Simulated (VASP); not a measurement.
# InSb3 (P4/mmm) in VASP: a series of runs, part 2 of 2

VASP 6.6.1. The steps go on from the part before.

## 5. Single point, PBE+D3(BJ) (strain +0.000 along x and y, +0.080 along z)

INCAR

```
PREC = Accurate ; ENCUT = 520
EDIFF = 1E-6 ; ISMEAR = 0
SIGMA = 0.15 ; LREAL = False
LASPH = True ; NELM = 60
ALGO = Normal ; ISIF = 2
LWAVE = False ; LCHARG = True
GGA = PE ; IVDW = 12
LELF = True ; LVHAR = True
NBANDS = 22
```

KPOINTS

```
Automatic mesh
0
Gamma
  10 10 10
```

POSCAR

```
InSb3
1.0
    4.7333130259      0.0000000000      0.0000000000
    0.0000000000      4.7333130259      0.0000000000
    0.0000000000      0.0000000000      5.1119780680
In Sb
1 3
Direct
    0.0000000000      0.0000000000      0.0000000000
    0.5000000000      0.0000000000      0.5000000000
    0.0000000000      0.5000000000      0.5000000000
    0.5000000000      0.5000000000      0.0000000000
```

Launch:

```sh
$ cat potpaw_PBE.64/In_d/POTCAR potpaw_PBE.64/Sb/POTCAR > POTCAR
$ mpirun -np 1 vasp_std > vasp.out
```

Wall time 71 s (1 thread of Intel Xeon 6975P-C (Granite Rapids), shared host); peak memory 0.44 GiB.

The run converged. Its results:

```yaml
Free_energy: -16.0152 eV
Pressure: -3.8 GPa
Band_gap_on_the_k_mesh: zero (bands 14 and 15 overlap by 3.96 eV)
Dispersion_energy_per_atom: -0.443 eV
```

Stress tensor (GPa, compression positive):
```
-3.73  0.00  0.00
 0.00 -3.73  0.00
 0.00  0.00 -3.88
```

Levels at points of the mesh, in eV from the Fermi level:
```
           k point  band 10  band 11  band 12  band 13  band 14  band 15  band 16  band 17  band 18  band 19
(0.00, 0.00, 0.00)    -3.91    -3.91    -3.47     0.29     0.29     0.49     1.72     1.99     1.99     4.43
(0.50, 0.00, 0.00)    -3.00    -2.44    -2.23    -1.70    -1.06    -0.80     1.75     2.12     2.15     2.48
(0.50, 0.50, 0.00)    -2.94    -2.04    -2.04    -1.42    -1.20    -1.20    -1.10     0.87     3.83     3.98
(0.00, 0.00, 0.50)    -2.80    -2.80    -1.91    -1.91    -0.69    -0.59     1.28     1.99     2.54     2.54
(0.50, 0.00, 0.50)    -2.13    -1.34    -1.32    -1.14    -0.95    -0.86    -0.11     1.33     2.74     2.95
(0.50, 0.50, 0.50)    -4.84    -4.70    -4.70    -4.65     2.76     3.03     3.03     3.98     4.04     5.65
```

Caveat: the cell differs from its parent crystal (strain +0.000 along x and y, +0.080 along z); the cell stands under tension; spin-orbit coupling is left out, which moves the levels of the heavy elements.

## 6. Single point, PBE+D3(BJ) (strain -0.080 along x and y, +0.080 along z)

INCAR

```
PREC     = Accurate       # precision mode
ENCUT    = 520            # plane-wave cutoff, eV
EDIFF    = 1E-6           # SCF threshold, eV
ISMEAR   = 0              # smearing method
SIGMA    = 0.15           # smearing width, eV
LREAL    = False          # projectors in reciprocal space
LASPH    = True           # aspherical terms in the spheres
NELM     = 100            # most SCF steps
ALGO     = Normal         # electronic algorithm
ISIF     = 2              # what is computed and relaxed
LWAVE    = False          # write WAVECAR
LCHARG   = False          # write CHGCAR
GGA      = PE             # functional
IVDW     = 12             # dispersion correction
NBANDS   = 22             # bands
```

KPOINTS

```
regular mesh
0
Gamma
  10 10 10
```

POSCAR: that of step 5 with these lines changed.

```diff
@@ -2,4 +2,4 @@
 1.0
-    4.7333130259      0.0000000000      0.0000000000
-    0.0000000000      4.7333130259      0.0000000000
+    4.3546479838      0.0000000000      0.0000000000
+    0.0000000000      4.3546479838      0.0000000000
     0.0000000000      0.0000000000      5.1119780680
```

Potentials or basis: VASP PAW PBE potentials, release 64 (In_d, Sb).

Launch:

```sh
$ cat potpaw_PBE.64/In_d/POTCAR potpaw_PBE.64/Sb/POTCAR > POTCAR
$ mpirun -np 1 vasp_std > vasp.out
```

OUTCAR:

```text
PREC = Accurate
   ENCUT = 520
   EDIFF = 1E-6
   ISMEAR = 0
   LREAL = False
   LASPH = True
   NELM = 100
   ISIF = 2
   GGA = PE
   IVDW = 12
 IVDW          = 12

 ion  position               nearest neighbor table
   1  0.000  0.000  0.000-   4 3.08   4 3.08   4 3.08   4 3.08   3 3.36   3 3.36   3 3.36   3 3.36
                             2 3.36   2 3.36   2 3.36   2 3.36
   2  0.500  0.000  0.500-   3 3.08   3 3.08   3 3.08   3 3.08   4 3.36   1 3.36   4 3.36   4 3.36
                             1 3.36   4 3.36   1 3.36   1 3.36
   3  0.000  0.500  0.500-   2 3.08   2 3.08   2 3.08   2 3.08   4 3.36   1 3.36   1 3.36   1 3.36
[... 809 lines left out ...]
  --------------------------------------------------------------------------------------
  -------------------------------------------------------------------------------------
  Total       4.29333     4.29333     3.39789     0.00000    -0.00000     0.00000
  in kB      70.95942    70.95942    56.15972     0.00000    -0.00000     0.00000
  external pressure =       66.03 kB  Pullay stress =        0.00 kB

 VOLUME and BASIS-vectors are now :
 -----------------------------------------------------------------------------
  energy-cutoff  :      520.00
  volume of cell :       96.94
      direct lattice vectors                 reciprocal lattice vectors
     4.354647984  0.000000000  0.000000000     0.229639687  0.000000000  0.000000000
     0.000000000  4.354647984  0.000000000     0.000000000  0.229639687  0.000000000
     0.000000000  0.000000000  5.111978068     0.000000000  0.000000000  0.195618993

 POSITION                                       TOTAL-FORCE (eV/Angst)
 -----------------------------------------------------------------------------------
      0.00000      0.00000      0.00000         0.000000      0.000000      0.000000
      2.17732      0.00000      2.55599         0.000000      0.000000      0.000000
      0.00000      2.17732      2.55599         0.000000      0.000000      0.000000
      2.17732      2.17732      0.00000         0.000000      0.000000      0.000000
 -----------------------------------------------------------------------------------
    total drift:                               -0.000000      0.000000     -0.000000

  FREE ENERGIE OF THE ION-ELECTRON SYSTEM (eV)
  ---------------------------------------------------
  free  energy   TOTEN  =       -15.9419921879 eV

  energy  without entropy=      -15.9230707045  energy(sigma->0) =      -15.93253145
```

stdout:

```text
POSCAR found type information on POSCAR InSb
 POSCAR found :  2 types and       4 ions
 scaLAPACK will be used
 LDA part: xc-table for (Slater+PW92), standard interpolation
 POSCAR, INCAR and KPOINTS ok, starting setup
 FFT: planning ... GRIDC
 FFT: planning ... GRID_SOFT
 FFT: planning ... GRID
 WAVECAR not read
 entering main loop
```

Run time: 2.6 min. Hardware: 1 thread of Intel Xeon 6975P-C (Granite Rapids), shared host; peak memory 0.38 GiB.

Results:

| Property | Result |
| --- | --- |
| Free energy | -15.9420 eV |
| Pressure | 6.6 GPa |
| Band gap on the k mesh | zero (bands 14 and 15 overlap by 4.15 eV) |
| Dispersion energy per atom | -0.524 eV |

Levels at points of the mesh, in eV from the Fermi level:
```
           k point  band 11  band 12  band 13  band 14  band 15  band 16  band 17  band 18
(0.00, 0.00, 0.00)    -4.44    -3.15    -0.07    -0.07     0.68     1.92     2.92     2.92
(0.50, 0.00, 0.00)    -3.07    -2.47    -1.79    -1.07    -0.95     1.80     2.68     3.43
(0.50, 0.50, 0.00)    -2.81    -2.81    -1.94    -1.71    -1.64    -1.64     0.30     5.66
(0.00, 0.00, 0.50)    -3.37    -2.26    -2.26    -0.70    -0.52     0.82     1.54     3.63
(0.50, 0.00, 0.50)    -1.25    -1.04    -1.04    -0.92    -0.73     0.64     1.42     2.54
(0.50, 0.50, 0.50)    -5.59    -5.59    -4.99     2.51     2.93     2.93     5.40     5.82
```

Caveat: the cell differs from its parent crystal (strain -0.080 along x and y, +0.080 along z); the cell stands under pressure; spin-orbit coupling is left out, which moves the levels of the heavy elements.

## 7. Summary

```csv
cell,gap on the mesh (eV),pressure (GPa)
"a = 4.923, b = 4.923, c = 4.355 Å, 4 atoms",none,0.1
"a = 4.923, b = 4.923, c = 4.544 Å, 4 atoms",none,-2.1
"a = 5.112, b = 5.112, c = 4.355 Å, 4 atoms",none,-3.8
"a = 4.733, b = 4.733, c = 5.112 Å, 4 atoms",none,-3.8
"a = 4.355, b = 4.355, c = 5.112 Å, 4 atoms",none,6.6
```

Alike in all rows: task single point; level PBE+D3(BJ); potentials or basis VASP PAW PBE potentials, release 64 (In_d, Sb); no spin polarisation; k mesh 10 × 10 × 10; cutoff (eV) 520; smearing gaussian 0.15 eV.

Caveats: spin-orbit coupling is left out, which moves the levels of the heavy elements; the cell stands under tension (at least some runs); the cell stands under pressure (at least some runs).

Absolute energies hang on the potentials; compare differences alone.
